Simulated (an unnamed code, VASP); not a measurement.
**Pt4C in VASP and in the unnamed code**

```
CELL_PARAMETERS angstrom
2.77040 0.00000 0.00000
0.00000 3.91794 0.00000
0.00000 0.00000 21.09697
ATOMIC_POSITIONS crystal
Pt 0.50000 0.50000 0.18960
Pt 0.00000 0.00000 0.25526
Pt 0.50000 0.50000 0.32563
Pt 0.00000 0.00000 0.38380
C 0.00000 0.16667 0.51036
```

Alike in both runs: task single point; functional PBEsol; k mesh 10 × 7 × 1; occupations gaussian, width 0.1 eV; collinear spin.

```csv
,VASP,unnamed code
version,VASP 6.6.1,unnamed code
potentials or method,"VASP PAW PBE potentials, release 64 (Pt, C)","scalar-relativistic, plane waves, PAW"
plane-wave cutoff (eV),520,420
valence electrons in the cell,44,76
```

VASP gave:

```
gap on the k mesh at the Fermi level (eV)                     : none
rms of the force components (eV/Å)                            : 0.890
net moment per atom (μB)                                      : 0.15
size of the moment on the site where the two differ most (μB) : 0.53
```

Q: Estimate the unnamed code's values.

A: gap on the k mesh at the Fermi level (eV): none; rms of the force components (eV/Å): 0.906; net moment per atom (μB): 0.11; size of the moment on the site where the two differ most (μB): 0.68.

VASP's potentials were made for PBE, not for PBEsol, and the unnamed code warns of the same on its side. Site moments also hang on the region over which each program counts them. Atom by atom the forces differ by 0.020 eV/Å (rms over components). A gap of «none» marks a metal or a gap that the smearing closes. VASP's potentials hold 44 valence electrons a cell and the unnamed code's 76, so a difference there can come from the potentials and not from the codes.

Neither program's run includes spin-orbit coupling.

Cost of the runs:

|  | VASP | unnamed code |
| --- | --- | --- |
| wall time | not given | 74 s |
| run on | 1 core | 1 thread |
| processor | Intel Xeon Platinum 8259CL (Skylake/Cascade Lake) | Arm Neoverse V2 |
| launch command | `mpirun -np 1 vasp_std > vasp.out` | `dft run input.yaml --threads 1 --pin off --max-ram 3072MiB --backend cpu --events-out ev --progress --plain --runs-dir out` |

Each time is that of a single run on a host shared with other jobs, which can slow it. A run may also have computed things that aren't shown. The unnamed code was a development build. These times show the scale of the cost.
